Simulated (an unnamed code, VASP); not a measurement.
## One calculation of Mo12CO, two programs

Contents of INCAR:

```
  ALGO = Normal
  DIPOL = 0.5 0.5 0.302
  EDIFF = 1E-7
  ENCUT = 520
  GGA = PE
  IDIPOL = 3
  ISIF = 2
  ISMEAR = 0
  IVDW = 12
  LASPH = T
  LCHARG = F
  LDIPOL = T
  LREAL = F
  LWAVE = F
  NBANDS = 102
  NELM = 80
  PREC = Accurate
  SIGMA = 0.1
```

File KPOINTS:

```
k-points
0
Gamma
  5 5 1
```

File POSCAR:

```
Mo12CO
1.0
    5.4217526921      0.0000000000      0.0000000000
   -1.8072508974      5.1116774593      0.0000000000
    0.0000000000      0.0000000000     23.0631157589
Mo O C
12 1 1
Direct
    0.2500000000      0.2500000000      0.1734371037
    0.2500000000      0.7500000000      0.1734371037
    0.7500000000      0.2500000000      0.1734371037
    0.7500000000      0.7500000000      0.1734371037
    0.0000000000      0.0000000000      0.2669425932
    0.0000000000      0.5000000000      0.2669425932
    0.5000000000      0.0000000000      0.2669425932
    0.5000000000      0.5000000000      0.2669425932
    0.2500000000      0.2500000000      0.3604506800
    0.2500000000      0.7500000000      0.3604506800
    0.7500000000      0.2500000000      0.3604506800
    0.7500000000      0.7500000000      0.3604506800
    0.2500000000      0.4166666667      0.4905285078
    0.2500000000      0.4166666667      0.5403916751
```

Input for the unnamed code:

```yaml
crystal:
  lattice:
    - [5.4217526921, 0.0, 0.0]
    - [-1.8072508974, 5.1116774593, 0.0]
    - [0.0, 0.0, 23.0631157589]
  atoms:
    - { symbol: Mo, position: [0.25, 0.25, 0.1734371037] }
    - { symbol: Mo, position: [0.25, 0.75, 0.1734371037] }
    - { symbol: Mo, position: [0.75, 0.25, 0.1734371037] }
    - { symbol: Mo, position: [0.75, 0.75, 0.1734371037] }
    - { symbol: Mo, position: [0.0, 0.0, 0.2669425932] }
    - { symbol: Mo, position: [0.0, 0.5, 0.2669425932] }
    - { symbol: Mo, position: [0.5, 0.0, 0.2669425932] }
    - { symbol: Mo, position: [0.5, 0.5, 0.2669425932] }
    - { symbol: Mo, position: [0.25, 0.25, 0.36045068] }
    - { symbol: Mo, position: [0.25, 0.75, 0.36045068] }
    - { symbol: Mo, position: [0.75, 0.25, 0.36045068] }
    - { symbol: Mo, position: [0.75, 0.75, 0.36045068] }
    - { symbol: O, position: [0.25, 0.4166666667, 0.4905285078] }
    - { symbol: C, position: [0.25, 0.4166666667, 0.5403916751] }
basis:
  ecutwfc: 420
kpoints:
  mp_grid: { grid: [5, 5, 1] }
hamiltonian:
  xc: pbe
  pseudopotentials: { kind: paw, paw: { folder: soft_1 } }
  dispersion: d3bj
scf:
  occupations: { method: gaussian, width: 0.1 }
output:
  forces: true
  eigenvalues: true
efield:
  axis: 3
  dipole_correction: true
  ramp_width: 0.04
```

Alike in both runs: task single point; functional PBE; dispersion D3(BJ); k mesh 5 × 5 × 1; occupations gaussian, width 0.1 eV; no spin polarisation.

|  | VASP | unnamed code |
| --- | --- | --- |
| version | VASP 6.6.1 | unnamed code |
| potentials or method | VASP PAW PBE potentials, release 64 (Mo_sv, O, C) | scalar-relativistic, plane waves, PAW |
| plane-wave cutoff (eV) | 520 | 420 |
| valence electrons in the cell | 178 | 178 |

```csv
,VASP,unnamed code,unnamed code less VASP
gap on the k mesh at the Fermi level (eV),none,none,-
rms of the force components (eV/Å),0.143,0.317,+0.1746
```

Atom by atom the forces differ by 0.178 eV/Å (rms over components). A gap of «none» marks a metal or a gap that the smearing closes. One of these differences is far larger than is usual between the two programs; its cause wasn't traced.

Cost of the runs:

- unnamed code: 54 s of wall time on 4 threads of an Arm Neoverse N1, started by `dft run input.yaml --threads 4 --pin off --max-ram 12288MiB --backend cpu --events-out ev --progress --plain --runs-dir out`.

Each run was timed once on a host shared with other jobs, which can slow it. A time includes anything else that the run computed. The unnamed code was a development build. These times show the scale of the cost.
